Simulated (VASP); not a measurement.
## WSe2: relaxation of cell and atoms with r2SCAN

WSe2, a slab with vacuum:

```xyz
3
Lattice="3.2906 0.0000 0.0000 -1.6453 2.8497 0.0000 0.0000 0.0000 30.7219" Properties=species:S:1:pos:R:3 pbc="T T T"
W     0.0000    0.0000    9.0000
Se    0.0000    1.8998   10.7230
Se    1.6453    0.9499    7.2770
```

* Program: VASP 6.6.1
* Task: relaxation of cell and atoms
* Functional: r2SCAN
* Potentials or basis: VASP PAW PBE potentials, release 64 (W_sv, Se)
* Cutoff: 550 eV
* k mesh: 12 × 12 × 1
* Occupations: fermi-dirac, width 0.02 eV
* Spin: no spin polarisation
* Dipole correction: yes
* Further INCAR settings: ALGO = Normal; EDIFF = 1e-07; IBRION = 2; EDIFFG = -0.005; NSW = 80; ISIF = 3

The relaxed cell is a = 3.330 Å, b = 3.330 Å, c = 30.722 Å, α = 90.00°, β = 90.00°, γ = 120.00°, the space group after relaxing (to 0.1 Å) is P-3m1 (No. 164) and the energy gained by relaxing is 4.9 meV/atom. The ionic steps are 7 and the band gap on the k mesh is zero (bands 13 and 14 overlap by 0.65 eV).

The path:
| step | energy change (eV) | largest force (eV/Å) | pressure (GPa) | volume (Å³) |
| --- | --- | --- | --- | --- |
| 1 | 0.0000 | 0.3406 | -0.32 | 288.08 |
| 2 | -0.0041 | 0.0103 | 0.22 | 285.49 |
| 3 | -0.0050 | 0.0927 | 0.06 | 286.24 |
| 4 | -0.0085 | 0.0695 | 0.04 | 288.36 |
| 5 | -0.0147 | 0.0089 | 0.00 | 294.44 |
| 6 | -0.0148 | 0.0085 | 0.00 | 295.40 |
| 7 | -0.0147 | 0.0014 | 0.00 | 295.01 |

Final structure:
```
W Se
1.0
     3.32986    0.00000    0.00000
    -1.66493    2.88374    0.00000
     0.00000    0.00000   30.72193
W Se
1 2
Direct
  0.00000 0.00000 0.29295
  0.33333 0.66667 0.34743
  0.66667 0.33333 0.23847
```

Levels at points of the mesh, in eV from the Fermi level:
```
           k point  band 10  band 11  band 12  band 13  band 14  band 15  band 16  band 17
(0.00, 0.00, 0.00)    -3.40    -1.13    -0.87    -0.87    -0.14    -0.14     3.53     3.53
(0.50, 0.00, 0.00)    -4.15    -3.39    -2.27    -1.85     1.28     1.93     3.66     3.68
```

Wall time 62 min on 1 thread of Intel(R) Xeon(R) 6975P-C (Granite Rapids), on a shared host, peak memory 0.66 GiB.

Caveat: the relaxation moved the vacuum too, so the length across it says nothing of the material; the PAW data sets were made with another functional, which shifts forces and pressure a little; spin-orbit coupling is left out, which moves the levels of the heavy elements.
